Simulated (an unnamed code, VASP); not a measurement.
# Two plane-wave programs on LaMnIn

```
La In Mn
1.0
     4.59334    0.00000    0.00000
    -2.29667    3.97795    0.00000
     0.00000    0.00000    4.09656
La In Mn
1 1 1
Direct
  0.00000 0.00000 0.00000
  0.33333 0.66667 0.50000
  0.66667 0.33333 0.50000
```

Alike in both runs: task single point; functional PBE; k mesh 6 × 6 × 6; occupations fermi-dirac, width 0.05 eV; collinear spin; fixed moment 2 μB.

|  | VASP | unnamed code |
| --- | --- | --- |
| version | VASP 6.6.1 | unnamed code |
| potentials or method | VASP PAW PBE potentials, release 64 (La, In_d, Mn_sv) | unnamed-code PAW |
| plane-wave cutoff (eV) | 680 | 420 |
| valence electrons in the cell | 39 | 39 |

```tsv
	VASP	unnamed code	unnamed code less VASP
pressure (GPa)	3.3	3.6	+0.26
traceless stress, the component that is largest in VASP (GPa)	-1.34	-1.35	-0.016
net moment per atom (μB)	0.67	0.67	0.000
size of the moment on the site where the two differ most (μB)	2.98	3.10	+0.118
```

Site moments also hang on the region over which each program counts them. With one functional, cell and mesh, what is left measures potentials, basis and numerics.

Neither program's run includes spin-orbit coupling.

Cost of the runs:

|  | VASP | unnamed code |
| --- | --- | --- |
| wall time | not given | 10 s |
| run on | 1 core | 2 threads |
| processor | Intel Xeon 6975P-C (Granite Rapids) | Arm Neoverse V1 |
| launch command | `mpirun -np 1 vasp_std > vasp.out` | `dft run input.yaml --threads 2 --pin off --max-ram 5632MiB --backend cpu --events-out ev --progress --plain --runs-dir out` |

Each time is that of a single run on a shared host, so it is rough. A time includes anything else that the run computed. The unnamed code was a development build. These times show the scale of the cost.
